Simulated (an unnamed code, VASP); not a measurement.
# One calculation of Ge, two programs

The input INCAR:

```
SYSTEM = Ge
PREC = Accurate ; ENCUT = 520
EDIFF = 1E-6 ; ISMEAR = 0
SIGMA = 0.15 ; LREAL = .FALSE.
LASPH = .TRUE. ; NELM = 80
ALGO = Normal ; ISIF = 2
LWAVE = .FALSE. ; LCHARG = .FALSE.
GGA = PE ; NBANDS = 21
```

File KPOINTS:

```
regular mesh
0
G
  14 14 14
  0 0 0
```

File POSCAR:

```
Ge
1.0
    0.0000000000      2.7863384500      2.8712015500
    2.7863384500      0.0000000000      2.8712015500
    2.7863384500      2.7863384500      0.0000000000
Ge
2
Direct
    0.5000000000      0.5000000000      0.5000000000
    0.7500000000      0.7500000000      0.7500000000
```

Input for the unnamed code:

```yaml
crystal:
  lattice:
    - [0.0, 2.78633845, 2.87120155]
    - [2.78633845, 0.0, 2.87120155]
    - [2.78633845, 2.78633845, 0.0]
  atoms:
    - { symbol: Ge, position: [0.5, 0.5, 0.5] }
    - { symbol: Ge, position: [0.75, 0.75, 0.75] }
basis:
  ecutwfc: 420
kpoints:
  mp_grid: { grid: [14, 14, 14] }
hamiltonian:
  xc: pbe
scf:
  occupations: { method: gaussian, width: 0.15 }
output:
  forces: true
  stress: true
  eigenvalues: true
  write_density: true
  write_potential: true
  elf: true
  volumetric_format: npy
```

Change from the starting cell: strain -0.015 along x and y, +0.015 along z, atoms carried along.

Alike in both runs: task single point; functional PBE; k mesh 14 × 14 × 14; occupations gaussian, width 0.15 eV; no spin polarisation.

|  | VASP | unnamed code |
| --- | --- | --- |
| version | VASP 6.6.1 | unnamed code |
| potentials or method | VASP PAW PBE potentials, release 64 (Ge_d) | scalar-relativistic, plane waves, PAW |
| plane-wave cutoff (eV) | 520 | 420 |
| valence electrons in the cell | 28 | 28 |

VASP gave:

* gap on the k mesh at the Fermi level (eV): 0.09
* least direct gap on the mesh (eV): 0.09
* pressure (GPa): 4.8
* traceless stress, the component that is largest in VASP (GPa): -1.51

Which values does the unnamed code return?

gap on the k mesh at the Fermi level (eV): 0.08; least direct gap on the mesh (eV): 0.08; pressure (GPa): 4.9; traceless stress, the component that is largest in VASP (GPa): -1.51.

With one functional, cell and mesh, what is left measures potentials, basis and numerics.

How long it took:

|  | unnamed code | VASP |
| --- | --- | --- |
| wall time | 11 s | not given |
| run on | 1 thread | 1 core |
| processor | AMD EPYC 7R43 (Zen 3) | Intel Xeon 6975P-C (Granite Rapids) |
| launch command | `dft run input.yaml --threads 1 --pin off --max-ram 2560MiB --backend cpu --events-out ev --progress --plain --runs-dir out` | `mpirun -np 1 vasp_std > vasp.out` |

Each time is that of a single run on a host shared with other jobs, which can slow it. A run may also have computed things that aren't shown. The unnamed code was a development build. These times show the scale of the cost.
